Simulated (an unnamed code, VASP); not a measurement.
Ta2N in VASP and in the unnamed code

Contents of INCAR:

```
PREC     = Accurate       # precision mode
ENCUT    = 520            # plane-wave cutoff, eV
EDIFF    = 1E-6           # SCF threshold, eV
ISMEAR   = 0              # smearing method
SIGMA    = 0.15           # smearing width, eV
LREAL    = False          # projectors in reciprocal space
LASPH    = True           # aspherical terms in the spheres
NELM     = 60             # most SCF steps
ALGO     = Normal         # electronic algorithm
ISIF     = 2              # what is computed and relaxed
LWAVE    = False          # write WAVECAR
LCHARG   = True           # write CHGCAR
GGA      = PE             # functional
LELF     = True           # ELF
LVHAR    = True         
NBANDS   = 50             # bands
```

The input KPOINTS:

```
Automatic mesh
0
Gamma
  9 9 8
```

POSCAR

```
Ta2N
1.0
    5.2449680988      0.0000000000      0.0000000000
   -2.6224840494      4.5422756157      0.0000000000
    0.0000000000      0.0000000000      5.0870945591
Ta N
6 3
Direct
    0.6905948076      0.6905948076      0.7528547364
    0.0000000000      0.3094051924      0.7528547364
    0.3094051924      0.0000000000      0.7528547364
    0.3094051924      0.3094051924      0.2471452636
    0.0000000000      0.6905948076      0.2471452636
    0.6905948076      0.0000000000      0.2471452636
    0.6666666667      0.3333333333      0.5000000000
    0.3333333333      0.6666666667      0.5000000000
    0.0000000000      0.0000000000      0.0000000000
```

Input for the unnamed code:

```yaml
crystal:
  lattice:
    - [5.2449680988, 0.0, 0.0]
    - [-2.6224840494, 4.5422756157, 0.0]
    - [0.0, 0.0, 5.0870945591]
  atoms:
    - { symbol: Ta, position: [0.6905948076, 0.6905948076, 0.7528547364] }
    - { symbol: Ta, position: [0.0, 0.3094051924, 0.7528547364] }
    - { symbol: Ta, position: [0.3094051924, 0.0, 0.7528547364] }
    - { symbol: Ta, position: [0.3094051924, 0.3094051924, 0.2471452636] }
    - { symbol: Ta, position: [0.0, 0.6905948076, 0.2471452636] }
    - { symbol: Ta, position: [0.6905948076, 0.0, 0.2471452636] }
    - { symbol: "N", position: [0.6666666667, 0.3333333333, 0.5] }
    - { symbol: "N", position: [0.3333333333, 0.6666666667, 0.5] }
    - { symbol: "N", position: [0.0, 0.0, 0.0] }
basis:
  ecutwfc: 520.0
kpoints:
  mp_grid: { grid: [9, 9, 8] }
hamiltonian:
  xc: pbe
  pseudopotentials: { kind: paw, paw: { folder: soft_1 } }
scf:
  occupations: { method: gaussian, width: 0.15 }
output:
  forces: true
  stress: true
  eigenvalues: true
```

Alike in both runs: task single point; functional PBE; k mesh 9 × 9 × 8; occupations gaussian, width 0.15 eV; no spin polarisation.

|  | VASP | unnamed code |
| --- | --- | --- |
| version | VASP 6.6.1 | unnamed code |
| potentials or method | VASP PAW PBE potentials, release 64 (Ta_pv, N) | scalar-relativistic, plane waves, PAW |
| plane-wave cutoff (eV) | 520 | 520 |
| valence electrons in the cell | 81 | 93 |

|  | VASP | unnamed code | unnamed code less VASP |
| --- | --- | --- | --- |
| gap on the k mesh at the Fermi level (eV) | none | none | - |
| pressure (GPa) | 6.2 | 5.7 | -0.54 |
| traceless stress, the component that is largest in VASP (GPa) | -8.76 | -8.77 | -0.015 |
| rms of the force components (eV/Å) | 1.826 | 1.821 | -0.0053 |

Atom by atom the forces differ by 0.005 eV/Å (rms over components). A gap of «none» marks a metal or a gap that the smearing closes. VASP's potentials hold 81 valence electrons a cell and the unnamed code's 93, so a difference there can come from the potentials and not from the codes.

Neither program's run includes spin-orbit coupling.

Cost of the runs:

|  | VASP | unnamed code |
| --- | --- | --- |
| wall time | not given | 8.1 s |
| run on | 1 core | 4 threads |
| processor | Intel Xeon 8259CL | AMD EPYC 7B13 (Zen 3) |
| launch command | `mpirun -np 1 vasp_std > vasp.out` | `dft run input.yaml --threads 4 --pin off --max-ram 8192MiB --backend cpu --events-out ev --progress --plain --runs-dir out` |

Each time is that of a single run on a host shared with other jobs, which can slow it. A run may also have computed things that aren't shown. The unnamed code was a development build. These times show the scale of the cost.
